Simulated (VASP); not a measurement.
## Si6Sn: single point with PBE

Si6Sn:

```
CELL_PARAMETERS angstrom
-3.34743 3.34743 3.34743
3.34743 -3.34743 3.34743
3.34743 3.34743 -3.34743
ATOMIC_POSITIONS crystal
Si 0.50000 0.25000 0.75000
Si 0.75000 0.25000 0.50000
Si 0.25000 0.75000 0.50000
Si 0.25000 0.50000 0.75000
Si 0.50000 0.75000 0.25000
Si 0.75000 0.50000 0.25000
Sn 0.00000 0.00000 0.00000
```

```
Program                : VASP 6.6.1
Task                   : single point
Functional             : PBE
Potentials or basis    : VASP PAW PBE potentials, release 64 (Si, Sn_d)
Cutoff                 : 500 eV
k mesh                 : 8 × 8 × 8
Occupations            : gaussian, width 0.1 eV
Spin                   : no spin polarisation
Dipole correction      : no
Further INCAR settings : ALGO = Normal; EDIFF = 1e-06; NBANDS = 28
```

```json
{"Pressure": "-0.1 GPa", "Band gap on the k mesh": "zero (bands 19 and 20 overlap by 0.65 eV)"}
```

Levels at points of the mesh, in eV from the Fermi level:
| k point | band 15 | band 16 | band 17 | band 18 | band 19 | band 20 | band 21 | band 22 | band 23 | band 24 |
| --- | --- | --- | --- | --- | --- | --- | --- | --- | --- | --- |
| (0.00, 0.00, 0.00) | -3.07 | -2.82 | -2.82 | -2.82 | 0.22 | 0.22 | 0.22 | 2.56 | 2.56 | 3.50 |
| (0.50, 0.00, 0.00) | -3.33 | -1.77 | -1.39 | -0.72 | -0.12 | 0.45 | 0.72 | 1.43 | 2.37 | 3.24 |
| (0.50, 0.50, 0.50) | -1.95 | -1.20 | -1.20 | -1.20 | 0.02 | 0.02 | 0.02 | 3.14 | 3.23 | 4.01 |

Wall time 90 s on 1 thread of Intel Xeon 8481C (shared host), peak memory 0.3 GiB.

Caveat: semilocal functionals underestimate gaps, and a narrow one can read as zero; spin-orbit coupling is left out, which moves the levels of the heavy elements.
